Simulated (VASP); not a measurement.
In3AuF3, 7 atoms in the cell. The structure is orthorhombic, space group Pmm2 (No. 25). The conventional cell has a = 4.505 Å, b = 7.845 Å, c = 4.566 Å, α = 90.00°, β = 90.00°, γ = 90.00°. Within 3.0 Å of In (site symmetry m) lie 3 F at 2.29 to 2.42 Å and 2 Au at 2.78 Å. In (site symmetry mm2) has 8 F at 2.83 to 3.24 Å within 3.7 Å. Within 3.7 Å of Au (site symmetry mm2) lie 4 In at 2.78 Å. Within 3.0 Å of F (site symmetry mm2) lie 2 In at 2.30 Å and 4 F at 2.85 to 2.86 Å. F (site symmetry m) has 4 In at 2.29 to 2.83 Å and 2 F at 2.85 to 2.86 Å within 3.0 Å. The cell was generated, and may not be a known phase.

| Property | Result |
| --- | --- |
| Program | VASP 6.6.1 |
| Task | single point |
| Functional | PBE |
| Potentials or basis | VASP PAW PBE potentials, release 64 (In_d, Au, F) |
| Cutoff | 600 eV |
| k mesh | 4 × 2 × 4 |
| Occupations | gaussian, width 0.1 eV |
| Spin | collinear spin |
| Starting moments | [0.0, 0.0, 0.0, 1.0, 0.0, 0.0, 0.0] μB |
| Dipole correction | no |
| Further INCAR settings | ALGO = Normal; EDIFF = 1e-06; NBANDS = 48 |

Potentials or basis: VASP PAW PBE potentials, release 64 (In_d, Au, F).

Run with:

```bash
$ cat potpaw_PBE.64/In_d/POTCAR potpaw_PBE.64/Au/POTCAR potpaw_PBE.64/F/POTCAR > POTCAR
$ mpirun -np 1 vasp_std > vasp.out
```

Hardware: 1 thread of Intel Xeon 8259CL, with other jobs on the host.

**Question.** How long does it take, and how much memory?

**Answer.** It took 6.1 min on 1 thread of Intel Xeon 8259CL, with other jobs on the host, peak memory 0.5 GiB. Counts: scf iterations 16, k points 18.
